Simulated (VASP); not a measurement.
Wanted: the native input for a VASP 6.6.1 run.

```
Task                   : single point
Functional             : PBE
Dispersion             : D3(BJ)
Potentials or basis    : VASP PAW PBE potentials, release 64 (Si, Ge_d)
Cutoff                 : 410 eV
k mesh                 : 9 × 9 × 1
Occupations            : gaussian, width 0.1 eV
Spin                   : no spin polarisation
Dipole correction      : yes
Further INCAR settings : ALGO = Normal; EDIFF = 1e-06; NBANDS = 26; NELMDL = -8
```

The structure of SiGe lies in POSCAR:

```
SiGe
1.0
    3.9206516688      0.0000000000      0.0000000000
   -1.9603258344      3.3953839446      0.0000000000
    0.0000000000      0.0000000000     18.6760188852
Si Ge
2 2
Direct
    0.3333333333      0.6666666667      0.2724354411
    0.0000000000      1.0000000000      0.5191694732
    0.6666666667      0.3333333333      0.2409507094
    0.3333333333      0.6666666667      0.4876847415
```

One way to write it, as run:

INCAR

```
PREC = Accurate
ENCUT = 410
EDIFF = 1E-6
ISMEAR = 0
SIGMA = 0.1
LREAL = False
LASPH = True
NELM = 120
ALGO = Normal
ISIF = 2
LWAVE = False
LCHARG = False
LDIPOL = True
IDIPOL = 3
DIPOL = 0.5 0.5 0.380
GGA = PE
IVDW = 12
NBANDS = 26
GGA_COMPAT = False
NELMDL = -8
```

KPOINTS

```
regular mesh
0
Gamma
  9 9 1
```

Potentials or basis: VASP PAW PBE potentials, release 64 (Si, Ge_d).

Run with:

```console
$ cat potpaw_PBE.64/Si/POTCAR potpaw_PBE.64/Ge_d/POTCAR > POTCAR
$ mpirun -np 1 vasp_std > vasp.out
```

It gave:

```yaml
Largest_force: 0.222 eV/Å
Band_gap_on_the_k_mesh: 0.02 eV
Dispersion_energy_per_atom: -0.217 eV
```

Caveat: semilocal functionals underestimate gaps, and a narrow one can read as zero.

It took 84 s on 1 thread of Intel Xeon 8481C, on a shared host, peak memory 0.32 GiB.
